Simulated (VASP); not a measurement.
SnO:

```xyz
2
Lattice="3.1319 0.0000 0.0000 0.0000 3.1319 0.0000 0.0000 0.0000 3.1319" Properties=species:S:1:pos:R:3 pbc="T T T"
Sn    0.0000    0.0000    0.0000
O     1.5660    1.5660    1.5660
```

Base run:

```yaml
Program: VASP 6.6.1
Functional: PBE-based screened hybrid with 40 % exact exchange
Potentials_or_basis: VASP PAW PBE potentials, release 64 (Sn_d, O)
Cutoff: 520 eV
k_mesh: 5 × 5 × 5
Occupations: fermi-dirac, width 0.05 eV
Spin: no spin polarisation
```

Its results: band gap on the k mesh 2.42 eV (least direct gap 2.89 eV); pressure -5.8 GPa.

Q: The run is repeated on the same cell with these changes: functional from PBE-based screened hybrid with 40 % exact exchange to PBE; cutoff from 520 eV to 600 eV; occupations from fermi-dirac, width 0.05 eV to fermi-dirac, width 0.03 eV. What comes out?

A: Band gap on the k mesh 1.26 eV (least direct gap 1.81 eV); pressure 0.1 GPa.

Caveats: spin-orbit coupling is left out, which moves the levels of the heavy elements; an odd mesh through Γ misses points on the zone boundary, where band edges can lie; the cell stands under tension (at least some runs); the PAW data sets were made with another functional, which shifts forces and pressure a little (at least some runs).

Time and hardware: of two timed runs behind this (inputs of 2 atoms), the shorter needed 11 s of wall time and the longer 4.6 min, on one MPI rank of Intel Xeon 6975P-C (Granite Rapids) or Intel Xeon 8481C. Of these: PBE single point, 11 s. Launch command: `mpirun -np 1 vasp_std > vasp.out`. The hosts were shared with other jobs, which can slow a run.
